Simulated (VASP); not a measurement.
Hg, 1 atom in the cell. It takes space group Fmmm (No. 69, orthorhombic). The conventional cell has a = 3.892 Å, b = 5.394 Å, c = 5.614 Å, α = 90.00°, β = 90.00°, γ = 90.00°. Hg (site symmetry mmm) has 14 Hg at 3.33 to 3.89 Å within 4.4 Å.  This cell differs from its parent crystal: xy shear strain of +4 %.

```yaml
Program: VASP 6.6.1
Task: electric field gradients
Functional: PBE
Potentials_or_basis: VASP PAW PBE potentials, release 64 (Hg)
Cutoff: 520 eV
k_mesh: 16 × 16 × 16
Occupations: fermi-dirac, width 0.05 eV
Spin: no spin polarisation
Dipole_correction: no
Further_INCAR_settings: ALGO = Fast; EDIFF = 1e-08; NBANDS = 12
```

Potentials or basis: VASP PAW PBE potentials, release 64 (Hg).

Run with:

```console
$ cat potpaw_PBE.64/Hg/POTCAR > POTCAR
$ mpirun -np 1 vasp_std > vasp.out
```

Hardware: 1 thread of Intel(R) Xeon(R) 6975P-C (Granite Rapids) (shared host).

Question: How long does it take, and how much memory?

Answer: Wall time 90 s on 1 thread of Intel(R) Xeon(R) 6975P-C (Granite Rapids) (shared host), peak memory 0.33 GiB. Counts: scf iterations 14, k points 621.
